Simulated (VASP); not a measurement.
# C (I4_1/amd) in VASP: a series of runs, part 2 of 2

VASP 6.6.1.

## Step 4: Single point, r2SCAN (strain -0.015 along x and y, +0.000 along z)

POSCAR

```
C
1.0
    0.0000000000      1.7566490000      1.7834000000
    1.7566490000      0.0000000000      1.7834000000
    1.7566490000      1.7566490000      0.0000000000
C
2
Direct
    0.5000000000      0.5000000000      0.5000000000
    0.7500000000      0.7500000000      0.7500000000
```

INCAR.step1

```
SYSTEM = C
ALGO = Normal ; EDIFF = 1E-5
ENCUT = 1430 ; GGA = PE
GGA_COMPAT = .FALSE. ; ISMEAR = 0
LASPH = .TRUE. ; LCHARG = .FALSE.
LREAL = .FALSE. ; LWAVE = .TRUE.
NBANDS = 11 ; NELM = 120
PREC = Accurate ; SIGMA = 0.05
```

INCAR.step2

```
SYSTEM = C
ALGO = Normal ; EDIFF = 1E-6
ENCUT = 1430 ; GGA_COMPAT = .FALSE.
ISIF = 2 ; ISMEAR = 0
ISTART = 1 ; LASPH = .TRUE.
LCHARG = .TRUE. ; LELF = .TRUE.
LMIXTAU = .TRUE. ; LREAL = .FALSE.
LVHAR = .TRUE. ; LWAVE = .FALSE.
METAGGA = R2SCAN ; NBANDS = 11
NELM = 120 ; PREC = Accurate
SIGMA = 0.05
```

KPOINTS

```
k-points
0
G
  12 12 12
  0 0 0
```

Potentials or basis: VASP PAW PBE potentials, release 64 (C_h).

On the command line:

```sh
> cat potpaw_PBE.64/C_h/POTCAR > POTCAR
> cp INCAR.step1 INCAR
> mpirun -np 1 vasp_std > vasp.out
> cp INCAR.step2 INCAR
> mpirun -np 1 vasp_std > vasp.out
```

OUTCAR:

```text
SYSTEM = C
   EDIFF = 1E-6
   ENCUT = 1430
   ISIF = 2
   ISMEAR = 0
   ISTART = 1
   LASPH = .TRUE.
   LREAL = .FALSE.
   METAGGA = R2SCAN
   NELM = 120
   PREC = Accurate

 ion  position               nearest neighbor table
   1  0.500  0.500  0.500-
   2  0.750  0.750  0.750-

  LATTYP: Found a body centered tetragonal cell.
 ALAT       =     2.4842768401
 C/A-ratio  =     1.4357498095

  Lattice vectors:

 A1 = (  -1.7566490000,   0.0000000000,   1.7834000000)
 A2 = (   1.7566490000,   0.0000000000,   1.7834000000)
 A3 = (   0.0000000000,   1.7566490000,  -1.7834000000)

Analysis of symmetry for initial positions (statically):
=====================================================================
 Subroutine PRICEL returns:
 Original cell was already a primitive cell.

 Routine SETGRP: Setting up the symmetry group for a
 body centered tetragonal supercell.

 Subroutine GETGRP returns: Found 16 space group operations
 (whereof  8 operations were pure point group operations)
[... 174 lines left out ...]
  band No.  band energies     occupation
      1     -11.7020      2.00000
      2      11.2218      2.00000
      3      11.4701      2.00000
      4      11.4701      2.00000
      5      17.2862      0.00000
      6      17.2862      0.00000
      7      17.4910      0.00000
      8      25.9682      0.00000
      9      32.2113      0.00000
     10      38.6284      0.00000
     11      39.4924      0.00000
[... 309 lines left out ...]
 k-point    24 :      -0.4167    0.1667    0.0000
  band No.  band energies     occupation
      1      -5.1143      2.00000
      2      -2.1303      2.00000
      3       5.2866      2.00000
      4       7.6433      2.00000
      5      19.6733      0.00000
      6      22.4173      0.00000
      7      23.3788      0.00000
      8      28.2472      0.00000
      9      32.4012      0.00000
     10      37.0089      0.00000
     11      37.9698      0.00000

 [... further k-points ...]

------------------------ aborting loop because EDIFF is reached ----------------------------------------

  FORCE on cell =-STRESS in cart. coord.  units (eV):
  Direction    XX          YY          ZZ          XY          YZ          ZX
  --------------------------------------------------------------------------------------
  -------------------------------------------------------------------------------------
  Total        1.1159720      1.1159720      0.0384874      0.0000000      0.0000000      0.0000000
  in kB      162.4482804    162.4482804      5.6024774      0.0000000      0.0000000      0.0000000
  external PRESSURE =     110.1663461 kB  Pullay stress =       0.0000000 kB

 VOLUME and BASIS-vectors are now :
 -----------------------------------------------------------------------------
  energy-cutoff  :     1430.00
  volume of cell :       11.01
      direct lattice vectors                 reciprocal lattice vectors
     0.000000000  1.756649000  1.783400000    -0.284632844  0.284632844  0.280363351
     1.756649000  0.000000000  1.783400000     0.284632844 -0.284632844  0.280363351
     1.756649000  1.756649000  0.000000000     0.284632844  0.284632844 -0.280363351

 POSITION                                       TOTAL-FORCE (eV/Angst)
 -----------------------------------------------------------------------------------
      1.75665      1.75665      1.78340        -0.000000     -0.000000      0.000000
      2.63497      2.63497      2.67510         0.000000      0.000000      0.000000
 -----------------------------------------------------------------------------------
    total drift:                               -0.000000     -0.000000      0.000000

  FREE ENERGIE OF THE ION-ELECTRON SYSTEM (eV)
  ---------------------------------------------------
  free  energy   TOTEN  =       -19.7080597836 eV

  energy  without entropy=      -19.7080597836  energy(sigma->0) =      -19.70805978
```

OSZICAR.step1:

```text
N       E                     dE             d eps       ncg     rms          rms(c)
DAV:   1     0.250016198607E+02    0.25002E+02   -0.86080E+03  3594   0.158E+03
DAV:   2    -0.173811381682E+02   -0.42383E+02   -0.40095E+02  4951   0.213E+02
DAV:   3    -0.188648047970E+02   -0.14837E+01   -0.14783E+01  4415   0.328E+01
DAV:   4    -0.188689386690E+02   -0.41339E-02   -0.41336E-02  3873   0.196E+00
DAV:   5    -0.188689435660E+02   -0.48969E-05   -0.48969E-05  4172   0.715E-02    0.497E+00
DAV:   6    -0.183620489560E+02    0.50689E+00   -0.25982E-01  3747   0.369E+00    0.272E+00
DAV:   7    -0.181899561419E+02    0.17209E+00   -0.31957E-01  3923   0.408E+00    0.361E-01
DAV:   8    -0.181919079487E+02   -0.19518E-02   -0.90985E-03  3835   0.898E-01    0.420E-02
DAV:   9    -0.181919551097E+02   -0.47161E-04   -0.58923E-05  4335   0.698E-02    0.192E-02
DAV:  10    -0.181919724640E+02   -0.17354E-04   -0.14199E-05  3952   0.348E-02    0.247E-03
DAV:  11    -0.181919723558E+02    0.10819E-06   -0.25342E-07  1892   0.529E-03
   1 F= -.18191972E+02 E0= -.18191972E+02  d E =-.686725E-14
```

It took 2.4 min on 1 thread of Intel Xeon Platinum 8259CL at 2.50GHz (Skylake/Cascade Lake), shared host; peak memory 0.22 GiB.

Results:

| Item | Value |
| --- | --- |
| Free energy | -19.7081 eV |
| Pressure | 11.0 GPa |
| Band gap on the k mesh | 4.24 eV (least direct gap 5.82 eV) |

Levels at points of the mesh, in eV from the valence-band top:
```csv
k point,band 2,band 3,band 4,band 5,band 6,band 7
"(0.00, 0.00, 0.00)",-0.25,0.00,0.00,5.82,5.82,6.02
"(0.50, 0.00, 0.00)",-14.45,-3.28,-2.98,8.76,9.03,9.63
"(0.50, 0.50, 0.00)",-14.03,-6.75,-6.75,5.26,5.26,18.26
"(0.50, 0.00, 0.50)",-13.79,-6.99,-6.99,4.89,4.89,18.33
```

Caveat: the cell differs from its parent crystal (strain -0.015 along x and y, +0.000 along z); the stress differs along the axes, from 1 to 16 GPa; the PAW data sets were made with another functional, which shifts forces and pressure a little.

## Step 5: Overview

| cell | gap on the mesh (eV) | pressure (GPa) |
| --- | --- | --- |
| a = 2.542, b = 2.542, c = 2.484 Å, angles 60.7, 60.7, 58.5°, 2 atoms | 3.78 | -2.7 |
| a = 2.522, b = 2.522, c = 2.560 Å, angles 59.5, 59.5, 61.0°, 2 atoms | 3.56 | -9.3 |
| a = 2.503, b = 2.503, c = 2.484 Å, angles 60.3, 60.3, 59.5°, 2 atoms | 4.24 | 11.0 |

Alike in all rows: task single point; level r2SCAN; potentials or basis VASP PAW PBE potentials, release 64 (C_h); no spin polarisation; k mesh 12 × 12 × 12; cutoff (eV) 1430; smearing gaussian 0.05 eV.

Caveats: the PAW data sets were made with another functional, which shifts forces and pressure a little; the stress differs along the axes, from -33 to 13 GPa (at least some runs); the stress differs along the axes, from -19 to 10 GPa (at least some runs); the stress differs along the axes, from 1 to 16 GPa (at least some runs).

Total energies depend on the potentials used, so only differences within one code and one set of settings carry meaning.
